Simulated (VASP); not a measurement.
**AlGaN2: single point with LDA**

AlGaN2:

```
CELL_PARAMETERS angstrom
2.99068 0.00000 0.00000
0.00000 3.10324 0.00000
0.00000 0.00000 4.48692
ATOMIC_POSITIONS crystal
Al 0.50000 0.50000 0.50253
Ga 0.00000 0.00000 0.00312
N 0.50000 0.00000 0.73780
N 0.00000 0.50000 0.25655
```

* Program: VASP 6.6.1
* Task: single point
* Functional: LDA
* Potentials or basis: VASP PAW LDA potentials, release 64 (Al, Ga_d, N)
* Cutoff: 520 eV
* k mesh: 8 × 8 × 6
* Occupations: gaussian, width 0.02 eV
* Spin: no spin polarisation
* Dipole correction: no
* Further INCAR settings: ALGO = Normal; EDIFF = 1e-06; NBANDS = 21

```yaml
Pressure: 5.5 GPa
Largest_force: 0.040 eV/Å
Band_gap_on_the_k_mesh: 2.90 eV (least direct gap 2.94 eV)
```

Forces in eV/Å, atoms in the order of the input:
```
Al   0.000  0.000  0.010
Ga   0.000  0.000  0.007
N    0.000  0.000 -0.040
N    0.000  0.000  0.023
```

Stress tensor (GPa, compression positive):
```
14.67  0.00  0.00
 0.00  0.87  0.00
 0.00  0.00  1.03
```

Levels at points of the mesh, in eV from the valence-band top:
| k point | band 10 | band 11 | band 12 | band 13 | band 14 | band 15 | band 16 | band 17 |
| --- | --- | --- | --- | --- | --- | --- | --- | --- |
| (0.00, 0.00, 0.00) | -2.16 | -0.61 | -0.33 | 0.00 | 2.94 | 3.40 | 8.02 | 10.72 |
| (0.50, 0.00, 0.00) | -3.44 | -3.39 | -1.21 | -0.95 | 7.04 | 7.19 | 7.97 | 8.38 |
| (0.00, 0.50, 0.00) | -3.60 | -3.53 | -0.90 | -0.57 | 7.13 | 7.28 | 8.57 | 8.95 |
| (0.50, 0.50, 0.00) | -2.80 | -2.77 | -2.74 | -2.72 | 2.90 | 2.93 | 5.96 | 8.43 |
| (0.00, 0.00, 0.50) | -1.96 | -1.49 | -1.36 | -0.86 | 5.06 | 5.15 | 8.04 | 9.52 |
| (0.50, 0.00, 0.50) | -1.32 | -1.20 | -1.11 | -0.84 | 5.05 | 6.43 | 9.04 | 9.36 |
| (0.00, 0.50, 0.50) | -1.31 | -1.10 | -0.89 | -0.47 | 5.29 | 6.62 | 9.10 | 9.33 |
| (0.50, 0.50, 0.50) | -4.43 | -3.66 | -3.65 | -3.64 | 5.63 | 5.74 | 8.92 | 10.39 |

It took 99 s on 1 thread of Intel Xeon 8259CL, on a shared host, peak memory 0.2 GiB.

Caveat: the stress differs along the axes, from 1 to 15 GPa. A k mesh can miss the band edges.
